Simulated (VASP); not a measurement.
# Ni (P6_3/mmc) in VASP: notebook, part 2 of 2

VASP 6.6.1. The steps go on from the part before.

## 3. Relaxation of cell and atoms, PBEsol

This run uses another cell than the first one, of 10.94 Å³/atom.

The input, INCAR:

```
  PREC = Accurate
  ENCUT = 600
  EDIFF = 1E-6
  ISMEAR = -1
  SIGMA = 0.1
  LREAL = False
  LASPH = True
  NELM = 60
  ALGO = Normal
  ISIF = 3
  LWAVE = False
  LCHARG = False
  GGA = PS
  IBRION = 2
  NSW = 80
  EDIFFG = -0.01
```

The input, KPOINTS:

```
regular mesh
0
Gamma
  14 14 4
```

The input, POSCAR:

```
Ni
1.0
    2.4917559660      0.0000000000      0.0000000000
   -1.2458779830      2.1579239666      0.0000000000
    0.0000000000      0.0000000000      8.1380749850
Ni
4
Direct
    0.0000000000      0.0000000000      0.0000000000
    0.0000000000      0.0000000000      0.5000000000
    0.3333333333      0.6666666667      0.2500000000
    0.6666666667      0.3333333333      0.7500000000
```

Potentials or basis: VASP PAW PBE potentials, release 64 (Ni).

Launch:

```sh
$ cat potpaw_PBE.64/Ni/POTCAR > POTCAR
$ mpirun -np 1 vasp_std > vasp.out
```

OUTCAR:

```text
PREC = Accurate
   ENCUT = 600
   EDIFF = 1E-6
   ISMEAR = -1
   LREAL = False
   LASPH = True
   NELM = 60
   ISIF = 3
   GGA = PS
   IBRION = 2
   NSW = 80
   EDIFFG = -0.01

 ion  position               nearest neighbor table
   1  0.000  0.000  0.000-   3 2.49   4 2.49   4 2.49   3 2.49   4 2.49   3 2.49
   2  0.000  0.000  0.500-   3 2.49   4 2.49   4 2.49   3 2.49   4 2.49   3 2.49
   3  0.333  0.667  0.250-   1 2.49   2 2.49   1 2.49   2 2.49   1 2.49   2 2.49
   4  0.667  0.333  0.750-   1 2.49   2 2.49   1 2.49   2 2.49   1 2.49   2 2.49

  LATTYP: Found a hexagonal cell.
 ALAT       =     2.4917559660
 C/A-ratio  =     3.2660000000

  Lattice vectors:

 A1 = (   2.4917559660,   0.0000000000,   0.0000000000)
 A2 = (  -1.2458779830,   2.1579239666,   0.0000000000)
 A3 = (   0.0000000000,   0.0000000000,   8.1380749850)

Analysis of symmetry for initial positions (statically):
=====================================================================
 Subroutine PRICEL returns:
 Original cell was already a primitive cell.

 Routine SETGRP: Setting up the symmetry group for a
 hexagonal supercell.

 Subroutine GETGRP returns: Found 24 space group operations
 (whereof 12 operations were pure point group operations)
 out of a pool of 24 trial point group operations.

The static configuration has the point symmetry D_3d.
 The point group associated with its full space group is D_6h.

Analysis of symmetry for dynamics (positions and initial velocities):
=====================================================================
 Subroutine PRICEL returns:
 Original cell was already a primitive cell.

 Routine SETGRP: Setting up the symmetry group for a
 hexagonal supercell.

 Subroutine GETGRP returns: Found 24 space group operations
 (whereof 12 operations were pure point group operations)
 out of a pool of 24 trial point group operations.

The dynamic configuration has the point symmetry D_3d.
 The point group associated with its full space group is D_6h.

 Subroutine INISYM returns: Found 24 space group operations
 (whereof 12 operations are pure point group operations),
 and found     1 'primitive' translations

----------------------------------------------------------------------------------------

[... 141 lines left out ...]
  ext. energy  EPLUGINS =         0.00000000
  ---------------------------------------------------
  free energy    TOTEN  =       -24.41277979 eV

  energy without entropy =      -24.04850143  energy(sigma->0) =      -24.23064061

------------------------ aborting loop because EDIFF is reached ----------------------------------------

  FORCE on cell =-STRESS in cart. coord.  units (eV):
  Direction    XX          YY          ZZ          XY          YZ          ZX
  --------------------------------------------------------------------------------------
  -------------------------------------------------------------------------------------
  Total       -3.0081475     -3.0081475     -2.8222001      0.0000000      0.0000000     -0.0000000
  in kB     -110.1403310   -110.1403310   -103.3320519      0.0000000      0.0000000     -0.0000000
  external PRESSURE =    -107.8709046 kB  Pullay stress =       0.0000000 kB
[... 25 lines left out ...]
--------------------------------------- Ionic step        2  -------------------------------------------

 number of electron      39.9999996 magnetization

 E-fermi :  10.5865     XC(G=0): -14.0576

 val. band max:       10.5848504057   @ k =   0.3571   0.2143   0.0000
 cond. band min:      10.5873341325   @ k =   0.2857   0.1429   0.5000
 fundamental gap:      0.0024837268
 Fermi energy:        10.5865366000

 k-point     1 :       0.0000    0.0000    0.0000
  band No.  band energies     occupation
      1       0.9182      2.00000
      2       3.3135      2.00000
      3       3.3138      2.00000
      4       5.4892      2.00000
      5       7.9416      2.00000
      6       7.9762      2.00000
[... 708 lines left out ...]
  FREE ENERGIE OF THE ION-ELECTRON SYSTEM (eV)
  ---------------------------------------------------
  free  energy   TOTEN  =       -24.4951391039 eV

  energy  without entropy=      -24.1450653865  energy(sigma->0) =      -24.32010225

[... ionic steps 4 to 7 ...]

--------------------------------------- Ionic step        8  -------------------------------------------

 number of electron      40.0000015 magnetization

------------------------ aborting loop because EDIFF is reached ----------------------------------------
[... 71 lines left out ...]
--------------------------------------- Ionic step       10  -------------------------------------------

 number of electron      40.0000014 magnetization

 Free energy of the ion-electron system (eV)
  ---------------------------------------------------
  ext. energy  EPLUGINS =         0.00000000
  ---------------------------------------------------
  free energy    TOTEN  =       -24.49523016 eV

  energy without entropy =      -24.14542577  energy(sigma->0) =      -24.32032796

 E-fermi :   9.7489     XC(G=0): -13.7264

 val. band max:        9.7451661265   @ k =   0.2857   0.1429   0.0000
 cond. band min:       9.7521521412   @ k =   0.4286   0.0714   0.0000
 fundamental gap:      0.0069860147
 Fermi energy:         9.7489041292

 k-point     1 :       0.0000    0.0000    0.0000
  band No.  band energies     occupation
      1       0.4841      2.00000
      2       2.7952      2.00000
      3       2.7953      2.00000
      4       4.9883      2.00000
      5       7.3049      2.00000
      6       7.3357      2.00000
[... 670 lines left out ...]
  FREE ENERGIE OF THE ION-ELECTRON SYSTEM (eV)
  ---------------------------------------------------
  free  energy   TOTEN  =       -24.4952301594 eV

  energy  without entropy=      -24.1454257703  energy(sigma->0) =      -24.32032796

 reached required accuracy - stopping structural energy minimisation
```

OSZICAR:

```text
N       E                     dE             d eps       ncg     rms          rms(c)
DAV:   1     0.262774747848E+03    0.26277E+03   -0.20317E+04  3480   0.265E+03
DAV:   2    -0.134714530785E+02   -0.27625E+03   -0.27039E+03  3528   0.418E+02
[... 90 lines left out ...]
DAV:   1    -0.244953067333E+02   -0.80922E-04   -0.19971E-03  3552   0.402E-01    0.695E-02
DAV:   2    -0.244952503675E+02    0.56366E-04   -0.27124E-04  3704   0.270E-01    0.291E-02
DAV:   3    -0.244952412471E+02    0.91205E-05   -0.93190E-05  3736   0.167E-01    0.431E-02
DAV:   4    -0.244952513851E+02   -0.10138E-04   -0.24772E-04  3896   0.306E-01    0.656E-02
DAV:   5    -0.244952303922E+02    0.20993E-04   -0.93340E-05  4048   0.181E-01    0.406E-03
DAV:   6    -0.244952301594E+02    0.23287E-06   -0.38128E-06  2832   0.215E-02
  10 F= -.24495230E+02 E0= -.24320328E+02  d E =-.293744E-04
```

Run time: 13 min. Hardware: 1 thread of Intel Xeon 8259CL, shared host; peak memory 0.22 GiB.

Results:

```
Free energy                           : -24.4952 eV
Relaxed volume                        : 10.36 Å³/atom
Relaxed cell                          : a = 2.444 Å, b = 2.444 Å, c = 8.008 Å, α = 90.00°, β = 90.00°, γ = 120.00°
Space group after relaxing (to 0.1 Å) : P6_3/mmc (No. 194)
Energy gained by relaxing             : 20.6 meV/atom
Ionic steps                           : 10
Pressure after relaxing               : 0.1 GPa
```

Step by step:
```csv
step,energy change (eV),largest force (eV/Å),pressure (GPa),volume (Å³)
1,0.0000,0.0000,-10.79,43.76
2,0.0094,0.0000,14.08,39.26
3,-0.0824,0.0000,-0.23,41.47
4,-0.0824,0.0000,-0.05,41.43
5,-0.0823,0.0000,0.43,41.38
6,-0.0823,0.0000,-0.43,41.53
7,-0.0824,0.0000,-0.10,41.46
8,-0.0824,0.0000,0.01,41.46
9,-0.0824,0.0000,0.06,41.45
10,-0.0825,0.0000,0.09,41.44
```

Final structure:
```yaml
crystal:
  lattice:
    - [2.44450, 0.00000, 0.00000]
    - [-1.22225, 2.11700, 0.00000]
    - [0.00000, 0.00000, 8.00845]
  atoms:
    - { symbol: Ni, position: [0.00000, 0.00000, 0.00000] }
    - { symbol: Ni, position: [0.00000, 0.00000, 0.50000] }
    - { symbol: Ni, position: [0.33333, 0.66667, 0.25000] }
    - { symbol: Ni, position: [0.66667, 0.33333, 0.75000] }
```

Caveat: the highest band is partly filled, so the run has too few bands; the PAW data sets were made with another functional, which shifts forces and pressure a little; the run has no spin polarisation.
